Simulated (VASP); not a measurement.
Here is a VASP 6.6.1 calculation.

INCAR

```
SYSTEM = ZnO
ALGO = Normal
EDIFF = 1E-7
ENCUT = 520
ISIF = 2
ISMEAR = 0
LASPH = .TRUE.
LCHARG = .FALSE.
LREAL = .FALSE.
LWAVE = .FALSE.
NBANDS = 26
NELM = 80
PREC = Accurate
SIGMA = 0.01
```

The input KPOINTS:

```
k-points
0
G
  8 8 4
  0 0 0
```

File POSCAR:

```
ZnO
1.0
    3.2190173103      0.0000000000      0.0000000000
   -1.6095086551      2.7877507659      0.0000000000
    0.0000000000      0.0000000000      5.1214907382
Zn O
2 2
Direct
    0.3333333333      0.6666666667      0.5002826654
    0.6666666667      0.3333333333      0.0002826654
    0.6666666667      0.3333333333      0.3787273346
    0.3333333333      0.6666666667      0.8787273346
```

Potentials or basis: VASP PAW LDA potentials, release 64 (Zn, O).

Command:

```sh
$ cat potpaw_LDA.64/Zn/POTCAR potpaw_LDA.64/O/POTCAR > POTCAR
$ mpirun -np 1 vasp_std > vasp.out
```

Task: Estimate the pressure.

Result: -0.9 GPa.

Task: Predict the band gap on the k mesh.

Result: 0.81 eV.

Task: Estimate the largest force.

Result: 0.165 eV/Å.

Forces on the atoms (eV/Å):
```
Zn   0.000  0.000 -0.165
Zn   0.000  0.000 -0.165
O    0.000  0.000  0.165
O    0.000  0.000  0.165
```

Caveat: the cell differs from its parent crystal (in-plane strain +0.01).

The LDA single point behind this (4 atoms in its input) took 44 s on one MPI rank of Intel Xeon 8259CL. The host was shared with other jobs, which can slow a run.
